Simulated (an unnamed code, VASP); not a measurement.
## Cs4Br in VASP and in the unnamed code

File INCAR:

```
PREC = Accurate ; ENCUT = 600
EDIFF = 1E-6 ; ISMEAR = 0
SIGMA = 0.1 ; LREAL = False
LASPH = True ; NELM = 100
ALGO = Normal ; ISIF = 3
LWAVE = False ; LCHARG = False
GGA = PE ; IBRION = 2
NSW = 90 ; EDIFFG = -0.04
```

Contents of KPOINTS:

```
Automatic mesh
0
Gamma
  4 4 4
```

The input POSCAR:

```
Cs4Br
1.0
    5.5388410200      0.0000000000      0.0000000000
    0.0000000000      5.5388410200      0.0000000000
    0.0000000000      0.0000000000      5.5388410200
Cs Br
4 1
Direct
    0.5000000000      0.0000000000      0.0000000000
    0.0000000000      0.5000000000      0.0000000000
    0.0000000000      0.0000000000      0.5000000000
    0.5000000000      0.5000000000      0.5000000000
    0.0000000000      0.0000000000      0.0000000000
```

Input for the unnamed code:

```yaml
crystal:
  lattice:
    - [5.53884102, 0.0, 0.0]
    - [0.0, 5.53884102, 0.0]
    - [0.0, 0.0, 5.53884102]
  atoms:
    - { symbol: Cs, position: [0.5, 0.0, 0.0] }
    - { symbol: Cs, position: [0.0, 0.5, 0.0] }
    - { symbol: Cs, position: [0.0, 0.0, 0.5] }
    - { symbol: Cs, position: [0.5, 0.5, 0.5] }
    - { symbol: Br, position: [0.0, 0.0, 0.0] }
basis:
  ecutwfc: 420
kpoints:
  mp_grid: { grid: [4, 4, 4] }
hamiltonian:
  xc: pbe
scf:
  occupations: { method: gaussian, width: 0.1 }
  lower_state_search: "off"
output:
  forces: true
  stress: true
  eigenvalues: true
relax:
  adjacent_minimum: "off"
  f_tol: 0.04
  max_steps: 70
  cell: { stress_tol: 0.4 }
```

Alike in both runs: task relaxation of cell and atoms; functional PBE; k mesh 4 × 4 × 4; occupations gaussian, width 0.1 eV; no spin polarisation.

|  | VASP | unnamed code |
| --- | --- | --- |
| version | VASP 6.6.1 | unnamed code |
| potentials or method | VASP PAW PBE potentials, release 64 (Cs_sv, Br) | scalar-relativistic, plane waves, PAW |
| plane-wave cutoff (eV) | 600 | 420 |
| valence electrons in the cell | 43 | 43 |

```csv
,VASP,unnamed code,unnamed code less VASP
"gap on the k mesh at the Fermi level, each at its own relaxed structure (eV)",none,none,-
relaxed volume (Å³/atom),86.37,84.92,-1.445
relaxed length of the cell vector where the two differ most in proportion (Å),7.559,7.516,-0.0424
```

A gap of «none» marks a metal or a gap that the smearing closes.

Spin-orbit coupling is off throughout. Noted on VASP's run: the volume moved by over 15 %.

Run times:

|  | VASP | unnamed code |
| --- | --- | --- |
| wall time | not given | 58 s |
| run on | 1 core | 1 thread |
| processor | AMD EPYC 9R45 (Zen 5) | Arm Neoverse V1 |
| launch command | `mpirun -np 1 vasp_std > vasp.out` | `dft run input.yaml --threads 1 --pin off --max-ram 2048MiB --backend cpu --events-out ev --progress --plain --runs-dir out` |

Each run was timed once on a host shared with other jobs, which can slow it. The unnamed code's time covers its whole relaxation, of 11 steps. The unnamed code was a development build. These times show the scale of the cost.
